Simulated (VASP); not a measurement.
Write the native input for VASP 6.6.1 that does the following.

```yaml
Task: single point
Functional: PBE
Potentials_or_basis: VASP PAW PBE potentials, release 64 (Hg, Cs_sv, Br)
Cutoff: 500 eV
k_mesh: 3 × 3 × 3
Occupations: fermi-dirac, width 0.1 eV
Spin: no spin polarisation
Dipole_correction: no
Further_INCAR_settings: ALGO = Normal; EDIFF = 1e-06; NBANDS = 46
```

The structure of Cs2HgBr6 lies in POSCAR:

```
Cs2HgBr6
1.0
    0.0000000000      5.3532310000      5.3532310000
    5.3532310000      0.0000000000      5.3532310000
    5.3532310000      5.3532310000      0.0000000000
Hg Cs Br
1 2 6
Direct
    0.0000000000      0.0000000000      0.0000000000
    0.2500000000      0.2500000000      0.2500000000
    0.7500000000      0.7500000000      0.7500000000
    0.7700000000      0.2300000000      0.2300000000
    0.2300000000      0.7700000000      0.2300000000
    0.2300000000      0.7700000000      0.7700000000
    0.7700000000      0.2300000000      0.7700000000
    0.2300000000      0.2300000000      0.7700000000
    0.7700000000      0.7700000000      0.2300000000
```

One way to write it, as run:

INCAR

```
SYSTEM = Cs2HgBr6
  PREC = Accurate
  ENCUT = 500
  EDIFF = 1E-6
  ISMEAR = -1
  SIGMA = 0.1
  LREAL = .False.
  LASPH = .True.
  NELM = 120
  ALGO = Normal
  ISIF = 2
  LWAVE = .False.
  LCHARG = .True.
  GGA = PE
  LELF = .True.
  LVHAR = .True.
  NBANDS = 46
  GGA_COMPAT = .False.
```

KPOINTS

```
Automatic mesh
0
Gamma
  3 3 3
  0 0 0
```

Potentials or basis: VASP PAW PBE potentials, release 64 (Hg, Cs_sv, Br).

Launch:

```sh
$ cat potpaw_PBE.64/Hg/POTCAR potpaw_PBE.64/Cs_sv/POTCAR potpaw_PBE.64/Br/POTCAR > POTCAR
$ mpirun -np 1 vasp_std > vasp.out
```

Results of the run:

```yaml
Pressure: 7.4 GPa
Largest_force: 2.694 eV/Å
Band_gap_on_the_k_mesh: zero (bands 36 and 37 overlap by 0.19 eV)
```

Caveat: the cell stands under pressure; spin-orbit coupling is left out, which moves the levels of the heavy elements; forces of over 1 eV/Å act on the atoms, so gaps and moduli don't describe the material at rest.

Run time: 2.7 min on 1 thread of Intel Xeon 8481C (shared host), peak memory 0.44 GiB.
